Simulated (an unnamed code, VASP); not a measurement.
## B2O: VASP beside the unnamed code

```
CELL_PARAMETERS angstrom
2.37821 0.00000 0.00000
-1.18911 2.05959 0.00000
0.00000 0.00000 10.20016
ATOMIC_POSITIONS crystal
B 0.00000 0.00000 0.40990
B 0.00000 0.00000 0.59010
B 0.66667 0.33333 0.02935
B 0.33333 0.66667 0.97065
O 0.66667 0.33333 0.35258
O 0.33333 0.66667 0.64742
```

Alike in both runs: task single point; functional PBE; dispersion D3(BJ); k mesh 21 × 21 × 6; occupations gaussian, width 0.15 eV; no spin polarisation.

|  | VASP | unnamed code |
| --- | --- | --- |
| version | VASP 6.6.1 | unnamed code |
| potentials or method | VASP PAW PBE potentials, release 64 (B, O) | scalar-relativistic, plane waves, PAW |
| plane-wave cutoff (eV) | 520 | 520 |
| valence electrons in the cell | 24 | 24 |

VASP gave:

- gap on the k mesh at the Fermi level (eV): none
- rms of the force components (eV/Å): 0.971

Which values does the unnamed code return?

gap on the k mesh at the Fermi level (eV): none; rms of the force components (eV/Å): 0.965.

Atom by atom the forces differ by 0.007 eV/Å (rms over components). A gap of «none» marks a metal or a gap that the smearing closes.

How long it took:

- unnamed code: 11 s of wall time on 2 threads of an Arm Neoverse V1, started by `dft run input.yaml --threads 2 --pin off --max-ram 4096MiB --backend cpu --events-out ev --progress --plain --runs-dir out`.

Each time is that of a single run on a host shared with other jobs, which can slow it. A run may also have computed things that aren't shown. The unnamed code was a development build. These times show the scale of the cost.
